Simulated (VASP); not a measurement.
**Si30B (a cell with a defect): single point with PBE**

The system is Si30B (a cell with a defect).

```
Si B
1.0
    -5.46973    5.46973    5.46973
     5.46973   -5.46973    5.46973
     5.46973    5.46973   -5.46973
Si B
30 1
Direct
  0.00646 0.01040 0.24969
  0.00339 0.25256 0.00401
  0.01609 0.50576 0.73512
  0.99447 0.76118 0.49999
  0.25255 0.00785 0.00398
  0.25714 0.26063 0.75116
  0.24718 0.74151 0.24647
  0.50063 0.99460 0.75357
  0.47185 0.26636 0.50039
  0.49756 0.50569 0.28563
  0.49983 0.74880 0.99658
  0.74370 0.01724 0.50027
  0.78073 0.27057 0.26472
  0.74889 0.50410 0.99579
  0.71025 0.71901 0.71359
  0.99566 0.01397 0.50032
  0.06821 0.29238 0.29006
  0.00021 0.49660 0.98757
  0.99199 0.74939 0.74380
  0.24854 0.99503 0.24980
  0.25718 0.26469 0.01370
  0.27881 0.50226 0.71105
  0.24223 0.75806 0.49990
  0.51238 0.00883 0.01246
  0.49893 0.24497 0.75061
  0.50123 0.74816 0.25659
  0.74484 0.99161 0.74392
  0.74185 0.27341 0.50006
  0.74860 0.50573 0.25585
  0.74401 0.75168 0.98686
  0.37940 0.44287 0.50221
```

```yaml
Program: VASP 6.6.1
Task: single point
Functional: PBE
Potentials_or_basis: VASP PAW PBE potentials, release 64 (Si, B)
Cutoff: 420 eV
k_mesh: 1 × 1 × 1
Occupations: fermi-dirac, width 0.01 eV
Spin: collinear spin
Fixed_moment: 1 μB
Dipole_correction: no
Further_INCAR_settings: LREAL = Auto; ALGO = Normal; EDIFF = 1e-06; NBANDS = 86
```

The pressure is -4.2 GPa, the largest force is 0.055 eV/Å and the net moment is 1.00 μB per cell. The site moments are Si +0.01, +0.00, -0.00, +0.15 (each value once); B +0.04 μB and the valence electrons inside the program's atomic spheres are Si 1.65, 1.66, 1.62, 1.68, 1.64, 1.67, 1.58, 1.56 (each value once); B 1.49.

Forces in eV/Å, atoms in the order of the input:
```
Si  -0.001  0.001  0.018
Si   0.011  0.004 -0.005
Si   0.022 -0.005  0.008
Si  -0.008  0.007  0.002
Si   0.019  0.004 -0.002
Si   0.000  0.002  0.016
Si   0.013  0.005  0.008
Si  -0.006 -0.012  0.007
Si  -0.023  0.023 -0.012
Si   0.008 -0.002  0.002
Si  -0.005 -0.011 -0.007
Si   0.004 -0.005 -0.019
Si   0.003 -0.023  0.008
Si  -0.005 -0.019 -0.004
Si   0.001 -0.010 -0.002
Si   0.005 -0.004 -0.007
Si  -0.020  0.009 -0.009
Si  -0.013  0.022 -0.009
Si  -0.021  0.003  0.014
Si   0.009  0.012  0.003
Si  -0.008 -0.012 -0.009
Si  -0.015  0.023 -0.003
Si   0.022 -0.024  0.014
Si  -0.021  0.014 -0.009
Si  -0.013 -0.010  0.004
Si  -0.008  0.003 -0.003
Si  -0.003  0.009 -0.002
Si   0.002 -0.001 -0.010
Si  -0.002  0.021  0.015
Si   0.013  0.009 -0.009
B    0.043 -0.035  0.002
```

Stress tensor (GPa, compression positive):
```
-4.04 -1.11  1.29
-1.11 -4.02 -1.34
 1.29 -1.34 -4.64
```

It took 2.6 min on 1 thread of Intel(R) Xeon(R) Processor (Emerald Rapids), on a shared host, peak memory 0.73 GiB.

Caveat: the k points lie up to 0.81 Å⁻¹ apart, too coarse for converged energies, forces and pressures; the total moment is fixed, so each spin has its own Fermi level and the state may be an excited one.
